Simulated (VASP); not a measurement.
## HfSiO4: single point with PBE

Crystal: HfSiO4.

```
Hf Si O
1.0
    -3.32326    3.32326    3.00737
     3.32326   -3.32326    3.00737
     3.32326    3.32326   -3.00737
Hf Si O
2 2 8
Direct
  0.00000 0.00000 0.00000
  0.75000 0.25000 0.50000
  0.25000 0.75000 0.50000
  0.50000 0.50000 0.00000
  0.13473 0.31891 0.81582
  0.06891 0.75309 0.68418
  0.06891 0.38473 0.31582
  0.50309 0.31891 0.18418
  0.68109 0.49691 0.81582
  0.61527 0.93109 0.68418
  0.24691 0.93109 0.31582
  0.68109 0.86527 0.18418
```

```
Program             : VASP 6.6.1
Task                : single point
Functional          : PBE
Potentials or basis : VASP PAW PBE potentials, release 64 (Hf_pv, Si, O)
Cutoff              : 600 eV
k mesh              : 4 × 4 × 4
Occupations         : fermi-dirac, width 0.01 eV
Spin                : no spin polarisation
```

```json
{
 "Pressure": "-2.0 GPa",
 "Largest force": "0.178 eV/Å",
 "Band gap on the k mesh": "5.27 eV (least direct gap 5.60 eV)"
}
```

Forces on the atoms (eV/Å):
```
Hf   0.000  0.000  0.000
Hf   0.000  0.000  0.000
Si   0.000  0.000  0.000
Si   0.000  0.000  0.000
O    0.000 -0.122 -0.129
O    0.122  0.000 -0.129
O   -0.122  0.000 -0.129
O    0.000  0.122 -0.129
O   -0.122  0.000  0.129
O    0.000  0.122  0.129
O    0.000 -0.122  0.129
O    0.122  0.000  0.129
```

Stress tensor (GPa, compression positive):
```
-2.06  0.00  0.00
 0.00 -2.06  0.00
 0.00  0.00 -1.74
```

Levels at points of the mesh, in eV from the valence-band top:
| k point | band 36 | band 37 | band 38 | band 39 | band 40 | band 41 |
| --- | --- | --- | --- | --- | --- | --- |
| (0.00, 0.00, 0.00) | -0.60 | -0.53 | 0.00 | 5.60 | 5.91 | 5.96 |
| (0.50, 0.00, 0.00) | -0.80 | -0.24 | -0.22 | 5.50 | 5.66 | 6.39 |
| (0.50, 0.50, 0.00) | -0.89 | -0.58 | -0.58 | 5.28 | 5.28 | 6.35 |
| (0.50, 0.50, 0.50) | -1.07 | -0.89 | -0.89 | 6.06 | 6.06 | 6.37 |

Run time: 92 s on 1 thread of Oxide Virtual Turin-like Processor (shared host), peak memory 0.33 GiB.

Caveat: spin-orbit coupling is left out, which moves the levels of the heavy elements. A k mesh can miss the band edges.
